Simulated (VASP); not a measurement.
# Hf3SnS8 (R-3m) in VASP: a series of runs

Hf3SnS8 is run at these levels: PBE; tasks: single point.

Program: VASP 6.6.1. These are calculated values, not measurements. Logs are shortened: lines on timing, memory, paths and dates and some standing lists are left out, and cuts for length are marked.

## 1. The cell of the first run

Symmetry: R-3m, No. 166, trigonal system. The conventional cell has a = 7.361 Å, b = 7.361 Å, c = 18.319 Å, α = 90.00°, β = 90.00°, γ = 120.00°. Hf (site symmetry 2/m) has 6 S at 2.56 to 2.57 Å within 3.4 Å. Within 3.4 Å of Sn (site symmetry -3m) lie 6 S at 2.61 Å. Within 3.4 Å of S (site symmetry m) lie 2 Hf at 2.57 Å and 1 Sn at 2.61 Å. S (site symmetry 3m) has 3 Hf at 2.56 Å within 3.4 Å.

## 2. Single point, PBE

INCAR reads:

```
SYSTEM = Hf3SnS8
  PREC = Accurate
  ENCUT = 520
  EDIFF = 1E-6
  ISMEAR = 0
  SIGMA = 0.1
  LREAL = .False.
  LASPH = .True.
  NELM = 60
  ALGO = Normal
  ISIF = 2
  LWAVE = .False.
  LCHARG = .False.
  GGA = PE
  NBANDS = 58
```

KPOINTS reads:

```
regular mesh
0
Gamma
  3 3 3
  0 0 0
```

POSCAR reads:

```
Hf3SnS8
1.0
    3.6807436000      2.1250783000      6.1061726000
   -3.6807436000      2.1250783000      6.1061726000
    0.0000000000     -4.2501566000      6.1061726000
Hf Sn S
3 1 8
Direct
    0.5000000000      0.5000000000      0.0000000000
    0.5000000000      0.0000000000      0.5000000000
    0.0000000000      0.5000000000      0.5000000000
    0.5000000000      0.5000000000      0.5000000000
    0.7490890000      0.7490890000      0.2603820000
    0.7449360000      0.7449360000      0.7449360000
    0.7490890000      0.2603820000      0.7490890000
    0.2603820000      0.7490890000      0.7490890000
    0.2509110000      0.2509110000      0.7396180000
    0.2550640000      0.2550640000      0.2550640000
    0.2509110000      0.7396180000      0.2509110000
    0.7396180000      0.2509110000      0.2509110000
```

Potentials or basis: VASP PAW PBE potentials, release 64 (Hf_pv, Sn_d, S).

Started as:

```
$ cat potpaw_PBE.64/Hf_pv/POTCAR potpaw_PBE.64/Sn_d/POTCAR potpaw_PBE.64/S/POTCAR > POTCAR
$ mpirun -np 1 vasp_std > vasp.out
```

OUTCAR:

```text
SYSTEM = Hf3SnS8
   PREC = Accurate
   ENCUT = 520
   EDIFF = 1E-6
   ISMEAR = 0
   LREAL = .False.
   LASPH = .True.
   NELM = 60
   ISIF = 2
   GGA = PE

 ion  position               nearest neighbor table
   1  0.500  0.500  0.000-   6 2.56  10 2.56   8 2.57   7 2.57  11 2.57  12 2.57   2 3.68   3 3.68
                             2 3.68   3 3.68   4 3.72   4 3.72
   2  0.500  0.000  0.500-   6 2.56  10 2.56   8 2.57  12 2.57   5 2.57   9 2.57   1 3.68   1 3.68
                             3 3.68   3 3.68   4 3.72   4 3.72
   3  0.000  0.500  0.500-   6 2.56  10 2.56   7 2.57  11 2.57   5 2.57   9 2.57   1 3.68   1 3.68
                             2 3.68   2 3.68   4 3.72   4 3.72
   4  0.500  0.500  0.500-   5 2.61   9 2.61   8 2.61   7 2.61  11 2.61  12 2.61   1 3.72   1 3.72
                             3 3.72   2 3.72   2 3.72   3 3.72
   5  0.749  0.749  0.260-   2 2.57   3 2.57   4 2.61
   6  0.745  0.745  0.745-   1 2.56   2 2.56   3 2.56
   7  0.749  0.260  0.749-   3 2.57   1 2.57   4 2.61
   8  0.260  0.749  0.749-   2 2.57   1 2.57   4 2.61
   9  0.251  0.251  0.740-   2 2.57   3 2.57   4 2.61
  10  0.255  0.255  0.255-   1 2.56   2 2.56   3 2.56
  11  0.251  0.740  0.251-   3 2.57   1 2.57   4 2.61
  12  0.740  0.251  0.251-   2 2.57   1 2.57   4 2.61

  LATTYP: Found a trigonal (rhomboedric) cell.
 ALAT       =     7.4397026185
 COS(alpha) =     0.5104579811

  Lattice vectors:

 A1 = (   3.6807436000,   2.1250783000,   6.1061726000)
 A2 = (  -3.6807436000,   2.1250783000,   6.1061726000)
 A3 = (   0.0000000000,  -4.2501566000,   6.1061726000)

Analysis of symmetry for initial positions (statically):
=====================================================================
 Subroutine PRICEL returns:
 Original cell was already a primitive cell.

 Routine SETGRP: Setting up the symmetry group for a
 trigonal (rhombohedral) supercell.

 Subroutine GETGRP returns: Found 12 space group operations
 (whereof 12 operations were pure point group operations)
 out of a pool of 12 trial point group operations.

The static configuration has the point symmetry D_3d.

Analysis of symmetry for dynamics (positions and initial velocities):
=====================================================================
 Subroutine PRICEL returns:
 Original cell was already a primitive cell.

 Routine SETGRP: Setting up the symmetry group for a
 trigonal (rhombohedral) supercell.

 Subroutine GETGRP returns: Found 12 space group operations
 (whereof 12 operations were pure point group operations)
 out of a pool of 12 trial point group operations.

The dynamic configuration has the point symmetry D_3d.

 Subroutine INISYM returns: Found 12 space group operations
 (whereof 12 operations are pure point group operations),
 and found     1 'primitive' translations

----------------------------------------------------------------------------------------

                                     Primitive cell

  volume of cell :     286.5701

  direct lattice vectors                    reciprocal lattice vectors
     3.680743600  2.125078300  6.106172600     0.135842116  0.078428483  0.054589569
    -3.680743600  2.125078300  6.106172600    -0.135842116  0.078428483  0.054589569
     0.000000000 -4.250156600  6.106172600     0.000000000 -0.156856965  0.054589569

  length of vectors
     7.439702618  7.439702618  7.439702611     0.166084703  0.166084703  0.166084703

  position of ions in fractional coordinates (direct lattice)
     0.500000000  0.500000000  1.000000000
     0.500000000  1.000000000  0.500000000
     1.000000000  0.500000000  0.500000000
     0.500000000  0.500000000  0.500000000
     0.749089000  0.749089000  0.260382000
     0.744936000  0.744936000  0.744936000
     0.749089000  0.260382000  0.749089000
     0.260382000  0.749089000  0.749089000
     0.250911000  0.250911000  0.739618000
     0.255064000  0.255064000  0.255064000
     0.250911000  0.739618000  0.250911000
     0.739618000  0.250911000  0.250911000

  ion indices of the primitive-cell ions
   primitive index   ion index
                 1           1
                 2           2
                 3           3
                 4           4
                 5           5
                 6           6
                 7           7
                 8           8
                 9           9
                10          10
                11          11
                12          12

----------------------------------------------------------------------------------------

 KPOINTS: regular mesh

Automatic generation of k-mesh.
 Grid dimensions read from file:
 generate k-points for:    3    3    3

 Generating k-lattice:

  Cartesian coordinates                     Fractional coordinates (reciprocal lattice)
     0.045280705  0.026142828  0.018196523     0.333333333 -0.000000000  0.000000000
    -0.045280705  0.026142828  0.018196523    -0.000000000  0.333333333  0.000000000
     0.000000000 -0.052285655  0.018196523     0.000000000  0.000000000  0.333333333

  Length of vectors
     0.055361568  0.055361568  0.055361568

  Shift w.r.t. Gamma in fractional coordinates (k-lattice)
     0.000000000  0.000000000  0.000000000

 Subroutine IBZKPT returns following result:
 ===========================================

 Found      6 irreducible k-points:

 Following reciprocal coordinates:
            Coordinates               Weight
  0.000000  0.000000  0.000000      1.000000
  0.333333  0.000000 -0.000000      6.000000
  0.333333  0.333333 -0.000000      6.000000
 -0.333333  0.333333  0.000000      6.000000
  0.333333  0.333333  0.333333      2.000000
 -0.333333  0.333333  0.333333      6.000000
   k-points           NKPTS =      6   k-points in BZ     NKDIM =      6   number of bands    NBANDS=     58
   number of dos      NEDOS =    301   number of ions     NIONS =     12
   total plane-waves  NPLWV = 175616
   dimension x,y,z NGX =    56 NGY =   56 NGZ =   56
   dimension x,y,z NGXF=   112 NGYF=  112 NGZF=  112
   ions per type =               3   1   8
   NGX,Y,Z   is equivalent  to a cutoff of  12.51, 12.51, 12.51 a.u.
   NGXF,Y,Z  is equivalent  to a cutoff of  25.03, 25.03, 25.03 a.u.
 SYSTEM =  Hf3SnS8
   PREC   = accura    normal or accurate (medium, high low for compatibility)
   ISTART =      0    job   : 0-new  1-cont  2-samecut
   ICHARG =      2    charge: 1-file 2-atom 10-const
   ISPIN  =      1    spin polarized calculation?
   LNONCOLLINEAR =      F non collinear calculations
   LSORBIT =      F    spin-orbit coupling
   LASPH  =      T    aspherical Exc in radial PAW
   ENCUT  =  520.0 eV  38.22 Ry    6.18 a.u.  13.83 13.83 13.83*2*pi/ulx,y,z
   NELM   =     60;   NELMIN=  2; NELMDL= -5     # of ELM steps
   EDIFF  = 0.1E-05   stopping-criterion for ELM
   LREAL  =      F    real-space projection
   EDIFFG = 0.1E-04   stopping-criterion for IOM
   NSW    =      0    number of steps for IOM
   IBRION =     -1    ionic relax: 0-MD 1-quasi-New 2-CG
   NFREE  =      0    steps in history (QN), initial steepest desc. (CG)
   ISIF   =      2    stress and relaxation
   ISYM   =      2    0-nonsym 1-usesym 2-fastsym
   POTIM  = 0.5000    time-step for ionic-motion
   TEBEG  =    0.0;   TEEND  =   0.0 temperature during run
   PSTRESS=    0.0 pullay stress
   NELECT =      92.0000    total number of electrons
   NUPDOWN=      -1.0000    fix difference up-down
   EMIN   =  10.00;   EMAX   =-10.00  energy-range for DOS
   EFERMI =   0.00;   METHOD = LEGACY
   ISMEAR =     0;   SIGMA  =   0.10  broadening in eV -4-tet -1-fermi 0-gaus
   EFERMI_NEDOS =   21; number of points for ismear=-14 and -15
   IALGO  =     38    algorithm
   IMIX   =      4    mixing-type and parameters
     AMIX     =   0.40;   BMIX     =  1.00
     AMIX_MAG =   1.60;   BMIX_MAG =  1.00
  volume/ion in A,a.u.               =      23.88       161.16
  Fermi-wavevector in a.u.,A,eV,Ry     =   1.120970  2.118325 17.096711  1.256573
  Thomas-Fermi vector in A             =   2.257620
   LORBIT       =      0    0 simple, 1 ext, 2 COOP (PROOUT), +10 PAW based schemes
   GGA     = PE    functional components
   LHFCALC =     F    Hartree Fock is set to
   AEXX    =    0.0000 exact exchange contribution
   IVDW    =     0    specifies the selected vdW correction
   LEPSILON=     F    determine dielectric tensor
   LRPA    =     F    only Hartree local field effects (RPA)
 non-spin polarized calculation
 Gauss-broadening in eV      SIGMA  =   0.10
  energy-cutoff  :      520.00
  volume of cell :      286.57
 maximum number of plane-waves:      7730
   NGX = 27   NGY = 27   NGZ = 27

 number of electron      92.0000008 magnetization

 Free energy of the ion-electron system (eV)
  ---------------------------------------------------
  ext. energy  EPLUGINS =         0.00000000
  ---------------------------------------------------
  free energy    TOTEN  =       -81.31010080 eV

  energy without entropy =      -81.30217542  energy(sigma->0) =      -81.30613811

 E-fermi :   3.0378     XC(G=0):  -9.2967

 val. band max:        2.9863470907   @ k =   0.0000   0.0000   0.0000
 cond. band min:       3.5565623799   @ k =   0.3333   0.0000  -0.0000
 fundamental gap:      0.5702152892
 Fermi energy:         3.0378001093

 k-point     1 :       0.0000    0.0000    0.0000
  band No.  band energies     occupation
      1     -27.7668      2.00000
      2     -27.7433      2.00000
      3     -27.7433      2.00000
      4     -27.7304      2.00000
      5     -27.7060      2.00000
      6     -27.7060      2.00000
[... 50 lines left out ...]
     57       7.3672      0.00000
     58       7.3672      0.00000

 k-point     2 :       0.3333    0.0000   -0.0000
  band No.  band energies     occupation
      1     -27.7498      2.00000
      2     -27.7287      2.00000
      3     -27.7253      2.00000
      4     -27.7239      2.00000
      5     -27.7113      2.00000
      6     -27.7061      2.00000
[... 50 lines left out ...]
     57       7.5173      0.00000
     58       8.2343      0.00000

 k-point     3 :       0.3333    0.3333   -0.0000
  band No.  band energies     occupation
      1     -27.7498      2.00000
      2     -27.7287      2.00000
      3     -27.7253      2.00000
      4     -27.7240      2.00000
      5     -27.7113      2.00000
      6     -27.7061      2.00000
[... 50 lines left out ...]
     57       7.7376      0.00000
     58       8.0182      0.00000

 k-point     4 :      -0.3333    0.3333    0.0000
  band No.  band energies     occupation
      1     -27.7303      2.00000
      2     -27.7207      2.00000
      3     -27.7207      2.00000
      4     -27.7184      2.00000
      5     -27.7184      2.00000
      6     -27.7065      2.00000
[... 50 lines left out ...]
     57       7.8845      0.00000
     58       7.9152      0.00000

 k-point     5 :       0.3333    0.3333    0.3333
  band No.  band energies     occupation
      1     -27.7668      2.00000
      2     -27.7433      2.00000
      3     -27.7433      2.00000
      4     -27.7306      2.00000
      5     -27.7060      2.00000
      6     -27.7060      2.00000
[... 50 lines left out ...]
     57       7.7925      0.00000
     58       8.2793      0.00000

 k-point     6 :      -0.3333    0.3333    0.3333
  band No.  band energies     occupation
      1     -27.7498      2.00000
      2     -27.7287      2.00000
      3     -27.7253      2.00000
      4     -27.7241      2.00000
      5     -27.7113      2.00000
      6     -27.7061      2.00000
[... 50 lines left out ...]
     57       7.9331      0.00000
     58       8.2442      0.00000

------------------------ aborting loop because EDIFF is reached ----------------------------------------

  FORCE on cell =-STRESS in cart. coord.  units (eV):
  Direction    XX          YY          ZZ          XY          YZ          ZX
  --------------------------------------------------------------------------------------
  -------------------------------------------------------------------------------------
  Total       -0.7598627     -0.7598627     -0.4646701      0.0000000      0.0000000     -0.0000000
  in kB       -4.2482973     -4.2482973     -2.5979123      0.0000000      0.0000000     -0.0000000
  external PRESSURE =      -3.6981690 kB  Pullay stress =       0.0000000 kB

 VOLUME and BASIS-vectors are now :
 -----------------------------------------------------------------------------
  energy-cutoff  :      520.00
  volume of cell :      286.57
      direct lattice vectors                 reciprocal lattice vectors
     3.680743600  2.125078300  6.106172600     0.135842116  0.078428483  0.054589569
    -3.680743600  2.125078300  6.106172600    -0.135842116  0.078428483  0.054589569
     0.000000000 -4.250156600  6.106172600     0.000000000 -0.156856965  0.054589569

 POSITION                                       TOTAL-FORCE (eV/Angst)
 -----------------------------------------------------------------------------------
      0.00000      2.12508      6.10617        -0.000000     -0.000000     -0.000000
      1.84037     -1.06254      6.10617        -0.000000     -0.000000     -0.000000
     -1.84037     -1.06254      6.10617        -0.000000     -0.000000     -0.000000
      0.00000      0.00000      9.15926        -0.000000     -0.000000     -0.000000
      0.00000      2.07708     10.73807        -0.000000     -0.027788      0.076166
      0.00000      0.00000     13.64612        -0.000000     -0.000000     -0.066259
      1.79881     -1.03854     10.73807        -0.024065      0.013894      0.076166
     -1.79881     -1.03854     10.73807         0.024065      0.013894      0.076166
      0.00000     -2.07708      7.58045        -0.000000      0.027788     -0.076166
      0.00000      0.00000      4.67239        -0.000000     -0.000000      0.066259
     -1.79881      1.03854      7.58045         0.024065     -0.013894     -0.076166
      1.79881      1.03854      7.58045        -0.024065     -0.013894     -0.076166
 -----------------------------------------------------------------------------------
    total drift:                                0.000000      0.000000      0.000000

  FREE ENERGIE OF THE ION-ELECTRON SYSTEM (eV)
  ---------------------------------------------------
  free  energy   TOTEN  =       -81.3101007997 eV

  energy  without entropy=      -81.3021754192  energy(sigma->0) =      -81.30613811
```

It took 3.5 min on 1 thread of Intel Xeon 8481C, shared host; peak memory 0.47 GiB.

What came out:

* Free energy: -81.3101 eV
* Pressure: -0.4 GPa
* Largest force: 0.081 eV/Å
* Band gap on the k mesh: zero (filled and empty bands touch)

Forces on the atoms (eV/Å):
```
Hf   0.000  0.000  0.000
Hf   0.000  0.000  0.000
Hf   0.000  0.000  0.000
Sn   0.000  0.000  0.000
S    0.000 -0.028  0.076
S    0.000  0.000 -0.066
S   -0.024  0.014  0.076
S    0.024  0.014  0.076
S    0.000  0.028 -0.076
S    0.000  0.000  0.066
S    0.024 -0.014 -0.076
S   -0.024 -0.014 -0.076
```

Caveat: spin-orbit coupling is left out, which moves the levels of the heavy elements.

## 3. Single point, PBE

INCAR reads:

```
PREC = Accurate
ENCUT = 520
EDIFF = 1E-6
ISMEAR = 0
SIGMA = 0.1
LREAL = False
LASPH = True
NELM = 100
ALGO = Normal
ISIF = 2
LWAVE = False
LCHARG = False
GGA = PE
NBANDS = 58
```

KPOINTS reads:

```
Automatic mesh
0
Gamma
  6 6 6
```

Changes to POSCAR since step 2:

```diff
@@ -2,5 +2,5 @@
 1.0
-    3.6807436000      2.1250783000      6.1061726000
-   -3.6807436000      2.1250783000      6.1061726000
-    0.0000000000     -4.2501566000      6.1061726000
+    3.6807435928      2.1250783041      6.1061726000
+   -3.6807435928      2.1250783041      6.1061726000
+    0.0000000000     -4.2501566083      6.1061726000
 Hf Sn S
```

Potentials or basis: VASP PAW PBE potentials, release 64 (Hf_pv, Sn_d, S).

Started as:

```
$ cat potpaw_PBE.64/Hf_pv/POTCAR potpaw_PBE.64/Sn_d/POTCAR potpaw_PBE.64/S/POTCAR > POTCAR
$ mpirun -np 1 vasp_std > vasp.out
```

Run time: 14 min. Hardware: 1 thread of Intel Xeon 8481C, shared host; peak memory 0.72 GiB.

The run converged. Its results:

```yaml
Free_energy: -81.3363 eV
Pressure: -0.4 GPa
Largest_force: 0.066 eV/Å
Band_gap_on_the_k_mesh: zero (filled and empty bands touch)
```

Forces in eV/Å, atoms in the order of the input:
```
Hf   0.000  0.000  0.000
Hf   0.000  0.000  0.000
Hf   0.000  0.000  0.000
Sn   0.000  0.000  0.000
S    0.000 -0.033  0.040
S    0.000  0.000 -0.066
S   -0.029  0.017  0.040
S    0.029  0.017  0.040
S    0.000  0.033 -0.040
S    0.000  0.000  0.066
S    0.029 -0.017 -0.040
S   -0.029 -0.017 -0.040
```

Levels at points of the mesh, in eV from the Fermi level:
| k point | band 42 | band 43 | band 44 | band 45 | band 46 | band 47 | band 48 | band 49 | band 50 | band 51 |
| --- | --- | --- | --- | --- | --- | --- | --- | --- | --- | --- |
| (0.00, 0.00, 0.00) | -0.87 | -0.87 | -0.21 | -0.18 | -0.08 | -0.08 | 1.21 | 1.21 | 1.78 | 2.93 |
| (0.50, 0.00, 0.00) | -1.12 | -0.81 | -0.79 | -0.46 | -0.41 | 0.61 | 1.80 | 2.38 | 2.70 | 2.91 |
| (0.50, 0.50, 0.00) | -1.11 | -0.89 | -0.76 | -0.70 | -0.41 | 1.39 | 1.56 | 2.56 | 2.96 | 3.24 |
| (0.50, 0.50, 0.50) | -0.98 | -0.98 | -0.89 | -0.12 | -0.12 | 1.48 | 1.48 | 1.98 | 2.31 | 2.91 |

Caveat: spin-orbit coupling is left out, which moves the levels of the heavy elements.

The gap in the log of VASP goes by the Fermi energy; the results here count the filled bands.